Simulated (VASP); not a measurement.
Runs of VASP 6.6.1 on Li5NbO5. The structure is that of space group C2/m (No. 12), or close to it. The cells are those of the table. 

```tsv
task	cell	cutoff (eV)	gap on the mesh (eV)	largest force (eV/Å)
single point	a = 5.235, b = 5.235, c = 5.788 Å, angles 107.3, 107.3, 45.0°, 11 atoms	520	(a)	0.05
single point	a = 5.157, b = 5.157, c = 5.825 Å, angles 106.9, 106.9, 45.0°, 11 atoms	520	3.61	0.34
single point	a = 5.314, b = 5.314, c = 5.750 Å, angles 107.7, 107.7, 45.0°, 11 atoms	520	3.58	0.29
relaxation of shape and atoms at fixed volume	relaxed from a = 5.182, b = 5.182, c = 5.729 Å, angles 107.3, 107.3, 45.0°, 11 atoms	600	3.65	0.01
```

Alike in all rows: level r2SCAN; potentials or basis VASP PAW PBE potentials, release 64 (Li_sv, Nb_sv, O); no spin polarisation; k mesh 6 × 6 × 4; smearing gaussian 0.02 eV.

Question: Estimate the missing entries.

Answer: (a) 3.62.

Caveats: the PAW data sets were made with another functional, which shifts forces and pressure a little.

A k mesh can miss the band edges, and the runs leave out spin-orbit coupling on Nb.

Wall time of the runs with 11 atoms in the input: r2SCAN single point (3 runs), 16 to 30 min each on one MPI rank; r2SCAN cell relaxation, 68 min on 4 MPI ranks. They ran on various AMD EPYC and Intel Xeon processors. The times give a sense of scale, and aren't a controlled comparison. The hosts were shared with other jobs, which can slow a run.
